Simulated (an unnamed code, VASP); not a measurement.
**Mg3ScBr3 in VASP and in the unnamed code**

Contents of INCAR:

```
PREC = Accurate
ENCUT = 840
EDIFF = 1E-7
ISMEAR = 0
SIGMA = 0.1
LREAL = F
LASPH = T
NELM = 120
ALGO = Normal
ISIF = 3
LWAVE = F
LCHARG = F
GGA = PE
IBRION = 2
NSW = 90
EDIFFG = -0.04
GGA_COMPAT = F
NELMIN = 4
```

File KPOINTS:

```
regular mesh
0
Gamma
  4 4 4
```

The input POSCAR:

```
Mg3ScBr3
1.0
    5.6627772200      0.0000000000      0.0000000000
    0.0000000000      5.6627772200      0.0000000000
    0.0000000000      0.0000000000      5.6627772200
Mg Sc Br
3 1 3
Direct
    0.0000000000      0.5000000000      0.5000000000
    0.5000000000      0.5000000000      0.0000000000
    0.5000000000      0.0000000000      0.5000000000
    0.5000000000      0.5000000000      0.5000000000
    0.0000000000      0.5000000000      0.0000000000
    0.5000000000      0.0000000000      0.0000000000
    0.0000000000      0.0000000000      0.5000000000
```

Input for the unnamed code:

```yaml
crystal:
  lattice:
    - [5.66277722, 0.0, 0.0]
    - [0.0, 5.66277722, 0.0]
    - [0.0, 0.0, 5.66277722]
  atoms:
    - { symbol: Mg, position: [0.0, 0.5, 0.5] }
    - { symbol: Mg, position: [0.5, 0.5, 0.0] }
    - { symbol: Mg, position: [0.5, 0.0, 0.5] }
    - { symbol: Sc, position: [0.5, 0.5, 0.5] }
    - { symbol: Br, position: [0.0, 0.5, 0.0] }
    - { symbol: Br, position: [0.5, 0.0, 0.0] }
    - { symbol: Br, position: [0.0, 0.0, 0.5] }
basis:
  ecutwfc: 420
kpoints:
  mp_grid: { grid: [4, 4, 4] }
hamiltonian:
  xc: pbe
scf:
  occupations: { method: gaussian, width: 0.1 }
  lower_state_search: "off"
output:
  forces: true
  stress: true
  eigenvalues: true
relax:
  adjacent_minimum: "off"
  f_tol: 0.04
  max_steps: 70
  cell: { stress_tol: 0.4 }
```

Change from the starting cell: species swapped into the Ce3GaBr3 type (Pm-3m, No. 221).

Alike in both runs: task relaxation of cell and atoms; functional PBE; k mesh 4 × 4 × 4; occupations gaussian, width 0.1 eV; no spin polarisation.

```csv
,VASP,unnamed code
version,VASP 6.6.1,unnamed code
potentials or method,"VASP PAW PBE potentials, release 64 (Mg_sv, Sc_sv, Br)","scalar-relativistic, plane waves, PAW"
plane-wave cutoff (eV),840,420
valence electrons in the cell,62,62
```

The unnamed code gave:

```
gap on the k mesh at the Fermi level, each at its own relaxed structure (eV)  : none
relaxed volume (Å³/atom)                                                      : 30.82
relaxed length of the cell vector where the two differ most in proportion (Å) : 5.998
```

Problem. Which values does VASP return?

Solution. gap on the k mesh at the Fermi level, each at its own relaxed structure (eV): none; relaxed volume (Å³/atom): 30.98; relaxed length of the cell vector where the two differ most in proportion (Å): 6.008.

A gap of «none» marks a metal or a gap that the smearing closes.

Noted on VASP's run: the volume moved by over 15 %.

Run times:

- unnamed code: 18 s of wall time on 1 thread of an Arm Neoverse V2, started by `dft run input.yaml --threads 1 --pin off --max-ram 2048MiB --backend cpu --events-out ev --progress --plain --runs-dir out`.

Each time is that of a single run on a host shared with other jobs, which can slow it. The unnamed code's time covers its whole relaxation, of 4 steps. The unnamed code was a development build. These times show the scale of the cost.
